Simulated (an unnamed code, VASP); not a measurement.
## BAs: VASP beside the unnamed code

```
B As
1.0
     0.00000    2.35418    2.35418
     2.35418    0.00000    2.35418
     2.35418    2.35418    0.00000
B As
1 1
Cartesian
  2.3542 2.3542 2.3542
  0.0000 0.0000 0.0000
```

Alike in both runs: task single point; functional PBEsol; k mesh 6 × 6 × 6; occupations gaussian, width 0.1 eV; no spin polarisation.

|  | VASP | unnamed code |
| --- | --- | --- |
| version | VASP 6.6.1 | unnamed code |
| potentials or method | VASP PAW PBE potentials, release 64 (B, As), cutoff 500 eV | scalar-relativistic, plane waves, PAW |
| valence electrons in the cell | 8 | 18 |

```csv
,VASP,unnamed code,unnamed code less VASP
gap on the k mesh at the Fermi level (eV),none,none,-
pressure (GPa),-10.2,-10.6,-0.37
```

VASP's potentials were made for PBE, not for PBEsol. A gap of «none» marks a metal or a gap that the smearing closes. VASP's potentials hold 8 valence electrons a cell and the unnamed code's 18, so a difference there can come from the potentials and not from the codes.

The k mesh is coarse, so the values compare programs but aren't converged.

Cost of the runs:

|  | VASP | unnamed code |
| --- | --- | --- |
| wall time | not given | 2.2 s |
| run on | 1 core | 1 thread |
| processor | AMD EPYC 7R13 (Zen 3) | not recorded |
| launch command | `mpirun -np 1 vasp_std > vasp.out` | `dft run input.yaml --threads 1 --pin off --max-ram 1331MiB --backend cpu --events-out ev --progress --plain --runs-dir out` |

Each time is that of a single run on a host shared with other jobs, which can slow it. A time includes anything else that the run computed. The unnamed code was a development build. These times show the scale of the cost.
